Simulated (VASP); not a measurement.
# PdPt3Se8 (P-3m1) in VASP: single point with PBE

Aim: the single point of PdPt3Se8 with PBE.

All numbers are computed with VASP 6.6.1; they aren't measurements. Logs are shortened: lines on timing, memory, paths and dates and some standing lists are left out, and cuts for length are marked.

## 1. The cell of the first run

It takes space group P-3m1 (No. 164, trigonal). The conventional cell has a = 7.501 Å, b = 7.501 Å, c = 6.282 Å, α = 90.00°, β = 90.00°, γ = 120.00°. Within 3.3 Å of Pd (site symmetry -3m) lie 6 Se at 2.53 Å. Pt (site symmetry 2/m) has 6 Se at 2.53 Å within 3.3 Å. Se (site symmetry 3m) has 3 Pt at 2.53 Å and 3 Se at 3.39 Å within 3.4 Å. Within 3.4 Å of Se (site symmetry m) lie 2 Pt at 2.53 Å and 1 Pd at 2.53 Å and 3 Se at 3.39 to 3.40 Å.

## 2. Single point, PBE

INCAR

```
SYSTEM = PdPt3Se8
PREC = Accurate ; ENCUT = 520
EDIFF = 1E-7 ; ISMEAR = 0
SIGMA = 0.1 ; LREAL = .False.
LASPH = .True. ; NELM = 100
ALGO = Normal ; ISIF = 2
LWAVE = .False. ; LCHARG = .False.
GGA = PE ; NBANDS = 56
```

KPOINTS

```
regular mesh
0
Gamma
  3 3 4
  0 0 0
```

POSCAR

```
PdPt3Se8
1.0
    7.5009942000      0.0000000000      0.0000000000
   -3.7504971000      6.4960515000      0.0000000000
    0.0000000000      0.0000000000      6.2823573000
Pd Pt Se
1 3 8
Direct
    0.0000000000      0.0000000000      0.0000000000
    0.0000000000      0.5000000000      0.0000000000
    0.5000000000      0.5000000000      0.0000000000
    0.5000000000      0.0000000000      0.0000000000
    0.3333333000      0.6666667000      0.7916960000
    0.3342070000      0.1671035000      0.7921000000
    0.8328965000      0.6657930000      0.7921000000
    0.8328965000      0.1671035000      0.7921000000
    0.1671035000      0.8328965000      0.2079000000
    0.1671035000      0.3342070000      0.2079000000
    0.6657930000      0.8328965000      0.2079000000
    0.6666667000      0.3333333000      0.2083040000
```

Potentials or basis: VASP PAW PBE potentials, release 64 (Pd, Pt, Se).

Started as:

```
$ cat potpaw_PBE.64/Pd/POTCAR potpaw_PBE.64/Pt/POTCAR potpaw_PBE.64/Se/POTCAR > POTCAR
$ mpirun -np 1 vasp_std > vasp.out
```

OUTCAR:

```text
SYSTEM = PdPt3Se8
   PREC = Accurate
   ENCUT = 520
   EDIFF = 1E-7
   ISMEAR = 0
   LREAL = .False.
   LASPH = .True.
   NELM = 100
   ISIF = 2
   GGA = PE

 ion  position               nearest neighbor table
   1  0.000  0.000  0.000-   7 2.53  10 2.53   6 2.53  11 2.53   8 2.53   9 2.53
   2  0.000  0.500  0.000-   8 2.53   9 2.53   7 2.53  10 2.53   5 2.53  12 2.53
   3  0.500  0.500  0.000-   6 2.53  11 2.53  10 2.53   7 2.53   5 2.53  12 2.53
   4  0.500  0.000  0.000-   8 2.53   9 2.53   6 2.53  11 2.53   5 2.53  12 2.53
   5  0.333  0.667  0.792-   4 2.53   2 2.53   3 2.53
   6  0.334  0.167  0.792-   3 2.53   4 2.53   1 2.53
   7  0.833  0.666  0.792-   3 2.53   2 2.53   1 2.53
   8  0.833  0.167  0.792-   2 2.53   4 2.53   1 2.53
   9  0.167  0.833  0.208-   2 2.53   4 2.53   1 2.53
  10  0.167  0.334  0.208-   3 2.53   2 2.53   1 2.53
  11  0.666  0.833  0.208-   3 2.53   4 2.53   1 2.53
  12  0.667  0.333  0.208-   4 2.53   2 2.53   3 2.53

  LATTYP: Found a hexagonal cell.
 ALAT       =     7.5009942000
 C/A-ratio  =     0.8375366161

  Lattice vectors:

 A1 = (   7.5009942000,   0.0000000000,   0.0000000000)
 A2 = (  -3.7504971000,   6.4960515000,   0.0000000000)
 A3 = (   0.0000000000,   0.0000000000,   6.2823573000)

Analysis of symmetry for initial positions (statically):
=====================================================================
 Subroutine PRICEL returns:
 Original cell was already a primitive cell.

 Routine SETGRP: Setting up the symmetry group for a
 hexagonal supercell.

 Subroutine GETGRP returns: Found 12 space group operations
 (whereof 12 operations were pure point group operations)
 out of a pool of 24 trial point group operations.

The static configuration has the point symmetry D_3d.

Analysis of symmetry for dynamics (positions and initial velocities):
=====================================================================
 Subroutine PRICEL returns:
 Original cell was already a primitive cell.

 Routine SETGRP: Setting up the symmetry group for a
 hexagonal supercell.

 Subroutine GETGRP returns: Found 12 space group operations
 (whereof 12 operations were pure point group operations)
 out of a pool of 24 trial point group operations.

The dynamic configuration has the point symmetry D_3d.

 Subroutine INISYM returns: Found 12 space group operations
 (whereof 12 operations are pure point group operations),
 and found     1 'primitive' translations

----------------------------------------------------------------------------------------

                                     Primitive cell

  volume of cell :     306.1194

  direct lattice vectors                    reciprocal lattice vectors
     7.500994200  0.000000000  0.000000000     0.133315661  0.076969833  0.000000000
    -3.750497100  6.496051500  0.000000000     0.000000000  0.153939666  0.000000000
     0.000000000  0.000000000  6.282357300     0.000000000  0.000000000  0.159175920

  length of vectors
     7.500994200  7.500994173  6.282357300     0.153939666  0.153939666  0.159175920

  position of ions in fractional coordinates (direct lattice)
     0.000000000  0.000000000  0.000000000
     0.000000000  0.500000000  0.000000000
     0.500000000  0.500000000  0.000000000
     0.500000000  0.000000000  0.000000000
     0.333333300  0.666666700  0.791696000
     0.334207000  0.167103500  0.792100000
     0.832896500  0.665793000  0.792100000
     0.832896500  0.167103500  0.792100000
     0.167103500  0.832896500  0.207900000
     0.167103500  0.334207000  0.207900000
     0.665793000  0.832896500  0.207900000
     0.666666700  0.333333300  0.208304000

  ion indices of the primitive-cell ions
   primitive index   ion index
                 1           1
                 2           2
                 3           3
                 4           4
                 5           5
                 6           6
                 7           7
                 8           8
                 9           9
                10          10
                11          11
                12          12

----------------------------------------------------------------------------------------

 KPOINTS: regular mesh

Automatic generation of k-mesh.
 Grid dimensions read from file:
 generate k-points for:    3    3    4

 Generating k-lattice:

  Cartesian coordinates                     Fractional coordinates (reciprocal lattice)
     0.044438554  0.025656611  0.000000000     0.333333333  0.000000000  0.000000000
     0.000000000  0.051313222  0.000000000     0.000000000  0.333333333  0.000000000
     0.000000000  0.000000000  0.039793980     0.000000000  0.000000000  0.250000000

  Length of vectors
     0.051313222  0.051313222  0.039793980

  Shift w.r.t. Gamma in fractional coordinates (k-lattice)
     0.000000000  0.000000000  0.000000000

 Subroutine IBZKPT returns following result:
 ===========================================

 Found     10 irreducible k-points:

 Following reciprocal coordinates:
            Coordinates               Weight
  0.000000  0.000000  0.000000      1.000000
  0.333333 -0.000000  0.000000      6.000000
  0.333333  0.333333  0.000000      2.000000
  0.000000  0.000000  0.250000      2.000000
  0.333333 -0.000000  0.250000      6.000000
  0.000000  0.333333  0.250000      6.000000
  0.333333  0.333333  0.250000      4.000000
  0.000000  0.000000  0.500000      1.000000
  0.333333 -0.000000  0.500000      6.000000
  0.333333  0.333333  0.500000      2.000000
   k-points           NKPTS =     10   k-points in BZ     NKDIM =     10   number of bands    NBANDS=     56
   number of dos      NEDOS =    301   number of ions     NIONS =     12
   total plane-waves  NPLWV = 150528
   dimension x,y,z NGX =    56 NGY =   56 NGZ =   48
   dimension x,y,z NGXF=   112 NGYF=  112 NGZF=   96
   ions per type =               1   3   8
   NGX,Y,Z   is equivalent  to a cutoff of  12.41, 12.41, 12.70 a.u.
   NGXF,Y,Z  is equivalent  to a cutoff of  24.82, 24.82, 25.40 a.u.
 SYSTEM =  PdPt3Se8
   PREC   = accura    normal or accurate (medium, high low for compatibility)
   ISTART =      0    job   : 0-new  1-cont  2-samecut
   ICHARG =      2    charge: 1-file 2-atom 10-const
   ISPIN  =      1    spin polarized calculation?
   LNONCOLLINEAR =      F non collinear calculations
   LSORBIT =      F    spin-orbit coupling
   LASPH  =      T    aspherical Exc in radial PAW
   ENCUT  =  520.0 eV  38.22 Ry    6.18 a.u.  13.95 13.95 11.68*2*pi/ulx,y,z
   NELM   =    100;   NELMIN=  2; NELMDL= -5     # of ELM steps
   EDIFF  = 0.1E-06   stopping-criterion for ELM
   LREAL  =      F    real-space projection
   EDIFFG = 0.1E-05   stopping-criterion for IOM
   NSW    =      0    number of steps for IOM
   IBRION =     -1    ionic relax: 0-MD 1-quasi-New 2-CG
   NFREE  =      0    steps in history (QN), initial steepest desc. (CG)
   ISIF   =      2    stress and relaxation
   ISYM   =      2    0-nonsym 1-usesym 2-fastsym
   POTIM  = 0.5000    time-step for ionic-motion
   TEBEG  =    0.0;   TEEND  =   0.0 temperature during run
   PSTRESS=    0.0 pullay stress
   NELECT =      88.0000    total number of electrons
   NUPDOWN=      -1.0000    fix difference up-down
   EMIN   =  10.00;   EMAX   =-10.00  energy-range for DOS
   EFERMI =   0.00;   METHOD = LEGACY
   ISMEAR =     0;   SIGMA  =   0.10  broadening in eV -4-tet -1-fermi 0-gaus
   EFERMI_NEDOS =   21; number of points for ismear=-14 and -15
   IALGO  =     38    algorithm
   IMIX   =      4    mixing-type and parameters
     AMIX     =   0.40;   BMIX     =  1.00
     AMIX_MAG =   1.60;   BMIX_MAG =  1.00
  volume/ion in A,a.u.               =      25.51       172.15
  Fermi-wavevector in a.u.,A,eV,Ry     =   1.080452  2.041758 15.883117  1.167376
  Thomas-Fermi vector in A             =   2.216443
   LORBIT       =      0    0 simple, 1 ext, 2 COOP (PROOUT), +10 PAW based schemes
   GGA     = PE    functional components
   LHFCALC =     F    Hartree Fock is set to
   AEXX    =    0.0000 exact exchange contribution
   IVDW    =     0    specifies the selected vdW correction
   LEPSILON=     F    determine dielectric tensor
   LRPA    =     F    only Hartree local field effects (RPA)
 non-spin polarized calculation
 Gauss-broadening in eV      SIGMA  =   0.10
  energy-cutoff  :      520.00
  volume of cell :      306.12
 maximum number of plane-waves:      8268
 NGX is ok and might be reduce to    56
   NGX = 27   NGY = 27   NGZ = 23

 number of electron      87.9999993 magnetization

 Free energy of the ion-electron system (eV)
  ---------------------------------------------------
  ext. energy  EPLUGINS =         0.00000000
  ---------------------------------------------------
  free energy    TOTEN  =       -55.88677686 eV

  energy without entropy =      -55.88677685  energy(sigma->0) =      -55.88677685

 E-fermi :   3.8032     XC(G=0):  -9.1949

 val. band max:        3.3931002655   @ k =   0.3333  -0.0000   0.0000
 cond. band min:       4.2178595754   @ k =   0.3333   0.3333   0.0000
 fundamental gap:      0.8247593098
 Fermi energy:         3.8031565557

 k-point     1 :       0.0000    0.0000    0.0000
  band No.  band energies     occupation
      1     -10.8281      2.00000
      2      -9.4071      2.00000
      3      -9.3659      2.00000
      4      -9.3659      2.00000
      5      -9.3274      2.00000
      6      -9.2602      2.00000
[... 48 lines left out ...]
     55       7.9500      0.00000
     56       8.5168      0.00000

 k-point     2 :       0.3333   -0.0000    0.0000
  band No.  band energies     occupation
      1     -10.5604      2.00000
      2      -9.8929      2.00000
      3      -9.4752      2.00000
      4      -9.4750      2.00000
      5      -9.2274      2.00000
      6      -9.1525      2.00000
[... 465 lines left out ...]
  band No.  band energies     occupation
      1     -10.0800      2.00000
      2     -10.0800      2.00000
      3      -9.9110      2.00000
      4      -9.2520      2.00000
      5      -9.2520      2.00000
      6      -9.1796      2.00000
[... 48 lines left out ...]
     55       9.5393      0.00000
     56      10.1462      0.00000

------------------------ aborting loop because EDIFF is reached ----------------------------------------

  FORCE on cell =-STRESS in cart. coord.  units (eV):
  Direction    XX          YY          ZZ          XY          YZ          ZX
  --------------------------------------------------------------------------------------
  -------------------------------------------------------------------------------------
  Total        0.0554161      0.0554161     -0.0824523     -0.0000000      0.0000000      0.0000000
  in kB        0.2900386      0.2900386     -0.4315413     -0.0000000      0.0000000      0.0000000
  external PRESSURE =       0.0495119 kB  Pullay stress =       0.0000000 kB

 VOLUME and BASIS-vectors are now :
 -----------------------------------------------------------------------------
  energy-cutoff  :      520.00
  volume of cell :      306.12
      direct lattice vectors                 reciprocal lattice vectors
     7.500994200  0.000000000  0.000000000     0.133315661  0.076969833  0.000000000
    -3.750497100  6.496051500  0.000000000     0.000000000  0.153939666  0.000000000
     0.000000000  0.000000000  6.282357300     0.000000000  0.000000000  0.159175920

 POSITION                                       TOTAL-FORCE (eV/Angst)
 -----------------------------------------------------------------------------------
      0.00000      0.00000      0.00000         0.000000      0.000000      0.000000
     -1.87525      3.24803      0.00000         0.000000      0.000000      0.000000
      1.87525      3.24803      0.00000         0.000000      0.000000      0.000000
      3.75050      0.00000      0.00000         0.000000      0.000000      0.000000
     -0.00000      4.33070      4.97372         0.000000      0.000000      0.005665
      1.88016      1.08551      4.97626         0.005705      0.003294      0.008432
      3.75050      4.32503      4.97626        -0.000000     -0.006588      0.008432
      5.62083      1.08551      4.97626        -0.005705      0.003294      0.008432
     -1.87033      5.41054      1.30610         0.005705     -0.003294     -0.008432
      0.00000      2.17103      1.30610         0.000000      0.006588     -0.008432
      1.87033      5.41054      1.30610        -0.005705     -0.003294     -0.008432
      3.75050      2.16535      1.30864         0.000000      0.000000     -0.005665
 -----------------------------------------------------------------------------------
    total drift:                               -0.000000      0.000000      0.000000

  FREE ENERGIE OF THE ION-ELECTRON SYSTEM (eV)
  ---------------------------------------------------
  free  energy   TOTEN  =       -55.8867768551 eV

  energy  without entropy=      -55.8867768541  energy(sigma->0) =      -55.88677685
```

Run time: 5.7 min. Hardware: 1 thread of Intel Xeon Platinum 8259CL at 2.50GHz (Skylake/Cascade Lake), shared host; peak memory 0.47 GiB.

What came out:

```yaml
Free_energy: -55.8868 eV
Pressure: 0.0 GPa
Largest_force: 0.011 eV/Å
Band_gap_on_the_k_mesh: 0.82 eV (least direct gap 0.91 eV)
```

Forces on the atoms (eV/Å):
```
Pd   0.000  0.000  0.000
Pt   0.000  0.000  0.000
Pt   0.000  0.000  0.000
Pt   0.000  0.000  0.000
Se   0.000  0.000  0.006
Se   0.006  0.003  0.008
Se   0.000 -0.007  0.008
Se  -0.006  0.003  0.008
Se   0.006 -0.003 -0.008
Se   0.000  0.007 -0.008
Se  -0.006 -0.003 -0.008
Se   0.000  0.000 -0.006
```

Levels at points of the mesh, in eV from the valence-band top:
```csv
k point,band 41,band 42,band 43,band 44,band 45,band 46,band 47,band 48
"(0.00, 0.00, 0.00)",-1.64,-0.31,-0.31,-0.14,1.50,1.50,1.76,2.24
"(0.00, 0.00, 0.50)",-1.35,-1.28,-0.36,-0.36,1.64,1.64,2.02,2.13
```

Caveat: spin-orbit coupling is left out, which moves the levels of the heavy elements; this functional lacks dispersion, which binds layers or chains, so the pressure and a relaxed spacing across them are unreliable. A k mesh can miss the band edges.
